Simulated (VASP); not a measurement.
Here is a VASP 6.6.1 calculation.

File POSCAR:

```
ZnS
1.0
    0.0000000000      2.6945314664      2.6945314664
    2.6945314664      0.0000000000      2.6945314664
    2.6945314664      2.6945314664      0.0000000000
Zn S
1 1
Direct
    0.2500000000      0.2500000000      0.2500000000
    0.0000000000      0.0000000000      0.0000000000
```

INCAR.step1

```
SYSTEM = ZnS
PREC = Accurate
ENCUT = 550
ISMEAR = 0
SIGMA = 0.02
LREAL = .False.
LASPH = .True.
NELM = 120
NBANDS = 16
GGA = PE
ALGO = Normal
EDIFF = 1E-5
LWAVE = .True.
LCHARG = .False.
GGA_COMPAT = .False.
```

INCAR.step2

```
SYSTEM = ZnS
PREC = Accurate
ENCUT = 550
EDIFF = 1E-6
ISMEAR = 0
SIGMA = 0.02
LREAL = .False.
LASPH = .True.
NELM = 120
ALGO = Normal
ISIF = 2
LWAVE = .False.
LCHARG = .False.
METAGGA = R2SCAN
LMIXTAU = .True.
NBANDS = 16
ISTART = 1
GGA_COMPAT = .False.
```

File KPOINTS:

```
regular mesh
0
Gamma
  8 8 8
  0 0 0
```

Potentials or basis: VASP PAW PBE potentials, release 64 (Zn, S).

The run is started by

```bash
$ cat potpaw_PBE.64/Zn/POTCAR potpaw_PBE.64/S/POTCAR > POTCAR
$ cp INCAR.step1 INCAR
$ mpirun -np 1 vasp_std > vasp.out
$ cp INCAR.step2 INCAR
$ mpirun -np 1 vasp_std > vasp.out
```

**Question.** What does it give for the pressure?

**Answer.** 0.0 GPa.

**Question.** What does it give for the band gap on the k mesh?

**Answer.** 2.71 eV.

Caveat: the PAW data sets were made with another functional, which shifts forces and pressure a little.

**What was measured.**

“Electronic, vibrational, and thermodynamic properties of ZnS (zincblende and rocksalt structure)”, 2009, arxiv:0911.5022 quotes, for a bulk crystal of ZnS at 19 K: band gap 3.85 eV (direct).

Measured gap of ZnS: 3.85 eV (direct; 19 K; quoted in “Electronic, vibrational, and thermodynamic properties of ZnS (zincblende and rocksalt structure)”, 2009, arxiv:0911.5022). This calculation gives 2.71 eV (-1.14 eV). The value is that of r2SCAN, without temperature or zero-point motion.

Timing: the r2SCAN single point behind this (2 atoms in its input) took 77 s of wall time on one MPI rank of Intel Xeon 8481C. The host was shared with other jobs.
